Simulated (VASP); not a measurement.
The system is CdI2, a slab with vacuum.

```
I Cd
1.0
     4.24160    0.00000    0.00000
    -2.12080    3.67333    0.00000
     0.00000    0.00000   23.47701
I Cd
2 1
Direct
  0.66667 0.33333 0.42595
  0.33333 0.66667 0.57405
  0.00000 0.00000 0.50000
```

Base run:

```yaml
Program: VASP 6.6.1
Functional: PBE
Dispersion: D3(BJ)
Potentials_or_basis: VASP PAW PBE potentials, release 64 (I, Cd)
Cutoff: 400 eV
k_mesh: 9 × 9 × 1
Occupations: gaussian, width 0.05 eV
Spin: no spin polarisation
```

Its results: band gap on the k mesh 2.49 eV (least direct gap 2.71 eV); largest force 0.018 eV/Å.

Q: The run is repeated on the same cell with these changes: k mesh from 9 × 9 × 1 to 24 × 24 × 1. What comes out?

A: Band gap on the k mesh 2.43 eV (least direct gap 2.66 eV); largest force 0.018 eV/Å.

Caveats: spin-orbit coupling is left out, which moves the levels of the heavy elements.

A k mesh can miss the band edges.

Of two timed runs behind this (PBE+D3(BJ) single point; inputs of 3 atoms), the shorter took 55 s of wall time and the longer 3.7 min, on one MPI rank of AMD EPYC 9R45 (Zen 5). Launch command: `mpirun -np 1 vasp_std > vasp.out`. The hosts were shared, so the times are rough.
